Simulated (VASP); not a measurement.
# Al2Au: single point with PBEsol

The system is Al2Au.

```xyz
3
Lattice="0.0000 3.0000 3.0000 3.0000 0.0000 3.0000 3.0000 3.0000 0.0000" Properties=species:S:1:pos:R:3 pbc="T T T"
Al    1.5018    1.5085    1.5068
Al    4.4944    4.4992    4.4877
Au    0.0005   -0.0011    0.0007
```

* Program: VASP 6.6.1
* Task: single point
* Functional: PBEsol
* Potentials or basis: VASP PAW PBE potentials, release 64 (Al, Au)
* Cutoff: 500 eV
* k mesh: 4 × 4 × 4
* Occupations: methfessel-paxton, width 0.1 eV
* Spin: no spin polarisation
* Dipole correction: no
* Further INCAR settings: ALGO = Normal; EDIFF = 1e-06; NBANDS = 16

* Pressure: -0.8 GPa
* Largest force: 0.056 eV/Å
* Band gap on the k mesh: zero (an odd number of electrons rules out a gap without spin polarisation)

Forces on the atoms (eV/Å):
```
Al   0.010 -0.022  0.011
Al   0.011 -0.021  0.019
Au  -0.021  0.043 -0.030
```

Stress tensor (GPa, compression positive):
```
-0.78 -0.44 -0.21
-0.44 -0.78 -0.17
-0.21 -0.17 -0.78
```

Levels at points of the mesh, in eV from the Fermi level:
```tsv
k point	band 6	band 7	band 8	band 9	band 10	band 11	band 12	band 13
(0.00, 0.00, 0.00)	-6.02	1.92	2.55	2.56	2.59	3.56	3.57	3.57
(0.50, 0.00, 0.00)	-5.90	-5.85	-0.03	0.02	2.91	3.24	3.44	3.49
(0.00, 0.50, 0.00)	-5.90	-5.85	-0.03	0.02	2.91	3.24	3.43	3.49
(0.00, 0.00, 0.50)	-5.90	-5.84	-0.03	0.03	2.90	3.23	3.42	3.48
(0.50, 0.50, 0.50)	-5.90	-5.82	0.00	0.03	2.89	3.23	3.43	3.46
(0.50, 0.50, 0.00)	-5.72	-5.41	-2.47	-2.47	0.92	1.67	7.30	9.45
(0.00, 0.50, 0.50)	-5.72	-5.41	-2.47	-2.47	0.92	1.67	7.30	9.46
(0.50, 0.00, 0.50)	-5.72	-5.41	-2.47	-2.47	0.92	1.67	7.30	9.46
```

Wall time 24 s on 1 thread of Intel Xeon 8481C (shared host), peak memory 0.18 GiB.

Caveat: the k points lie up to 0.45 Å⁻¹ apart, too coarse for converged energies and pressures of a metal; the PAW data sets were made with another functional, which shifts forces and pressure a little; spin-orbit coupling is left out, which moves the levels of the heavy elements.
